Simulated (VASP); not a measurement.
Input of a VASP 6.6.1 run:

The input INCAR:

```
SYSTEM = CdTe
ALGO = Normal ; EDIFF = 1E-7
EDIFFG = -0.002 ; ENCUT = 450
GGA = PS ; GGA_COMPAT = .False.
IBRION = 2 ; ISIF = 2
ISMEAR = 0 ; LASPH = .True.
LCHARG = .False. ; LREAL = .False.
LWAVE = .False. ; NELM = 120
NELMIN = 4 ; NSW = 60
PREC = Accurate ; SIGMA = 0.02
```

File KPOINTS:

```
k-points
0
Gamma
  6 6 6
  0 0 0
```

File POSCAR:

```
CdTe
1.0
    0.0598912035      3.2564867236      3.2564867236
    3.2564867236      0.0598912035      3.2564867236
    3.2564867236      3.2564867236      0.0598912035
Cd Te
1 1
Direct
    0.0017612272      0.0017612272      0.0017612272
    0.2482387728      0.2482387728      0.2482387728
```

Potentials or basis: VASP PAW PBE potentials, release 64 (Cd, Te).

Launch:

```sh
$ cat potpaw_PBE.64/Cd/POTCAR potpaw_PBE.64/Te/POTCAR > POTCAR
$ mpirun -np 1 vasp_std > vasp.out
```

Predict the band gap on the k mesh.

0.64 eV, direct.

Predict the energy gained by relaxing.

0.0 meV/atom.

Final structure:
```
Cd Te
1.0
     0.05989    3.25649    3.25649
     3.25649    0.05989    3.25649
     3.25649    3.25649    0.05989
Cd Te
1 1
Direct
  0.00190 0.00190 0.00190
  0.24810 0.24810 0.24810
```

Caveat: the cell differs from its parent crystal (strained cell); spin-orbit coupling is left out, which moves the levels of the heavy elements.

The PBEsol relaxation behind this (2 atoms in its input) needed 57 s on one MPI rank of Intel Xeon 8259CL. The host was shared with other jobs, which can slow a run.
